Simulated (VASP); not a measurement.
Write the native input for VASP 6.6.1 that does the following.

| Item | Value |
| --- | --- |
| Task | single point |
| Functional | revPBE |
| Potentials or basis | VASP PAW PBE potentials, release 64 (Cr_sv, O) |
| Cutoff | 700 eV |
| k mesh | 6 × 6 × 10 |
| Occupations | gaussian, width 0.05 eV |
| Spin | collinear spin, ferromagnetic start |
| Starting moments | [2.0, 2.0, 0.0, 0.0, 0.0, 0.0] μB |
| Dipole correction | no |
| Further INCAR settings | ALGO = Normal; EDIFF = 1e-06; NBANDS = 39 |

The structure of CrO2 lies in POSCAR:

```
CrO2
1.0
    4.4030760031      0.0000000000      0.0000000000
    0.0000000000      4.4030760031      0.0000000000
    0.0000000000      0.0000000000      2.9128492650
Cr O
2 4
Direct
    0.0000000000      0.0000000000      0.0000000000
    0.5000000000      0.5000000000      0.5000000000
    0.3027492540      0.3027492540      0.0000000000
    0.1972507460      0.8027492540      0.5000000000
    0.6972507460      0.6972507460      0.0000000000
    0.8027492540      0.1972507460      0.5000000000
```

The input as run:

INCAR

```
ALGO     = Normal         # electronic algorithm
EDIFF    = 1E-6           # SCF threshold, eV
ENCUT    = 700            # plane-wave cutoff, eV
GGA      = RE             # functional
GGA_COMPAT= False        
ISIF     = 2              # what is computed and relaxed
ISMEAR   = 0              # smearing method
ISPIN    = 2              # spin polarisation
LASPH    = True           # aspherical terms in the spheres
LCHARG   = True           # write CHGCAR
LELF     = True           # ELF
LMAXMIX  = 4              # l up to which the mixer works
LORBIT   = 11             # projections on sites
LREAL    = False          # projectors in reciprocal space
LVHAR    = True         
LWAVE    = False          # write WAVECAR
MAGMOM   = 2 2 0 0 0 0    # initial moments
NBANDS   = 39             # bands
NELM     = 200            # most SCF steps
PREC     = Accurate       # precision mode
SIGMA    = 0.05           # smearing width, eV
```

KPOINTS

```
k-points
0
Gamma
  6 6 10
```

Potentials or basis: VASP PAW PBE potentials, release 64 (Cr_sv, O).

Command:

```console
$ cat potpaw_PBE.64/Cr_sv/POTCAR potpaw_PBE.64/O/POTCAR > POTCAR
$ mpirun -np 1 vasp_std > vasp.out
```

Results of the run:

| Item | Value |
| --- | --- |
| Pressure | 8.5 GPa |
| Largest force | 0.032 eV/Å |
| Band gap on the k mesh | zero (filled and empty bands overlap) |
| Net moment | 4.00 μB per cell |
| Site moments | Cr +1.96; O -0.08 μB |
| Valence electrons inside the program's atomic spheres | Cr 11.58; O 5.06 |

Caveat: the cell stands under pressure; the PAW data sets were made with another functional, which shifts forces and pressure a little; semilocal functionals often make such compounds metallic where correlation or magnetic order opens a gap, which also shifts bond lengths; the run started ferromagnetic, and an antiferromagnetic order may lie lower in energy.

It took 6.2 min on 1 thread of Intel(R) Xeon(R) Platinum 8488C (Sapphire Rapids) (shared host), peak memory 0.42 GiB.
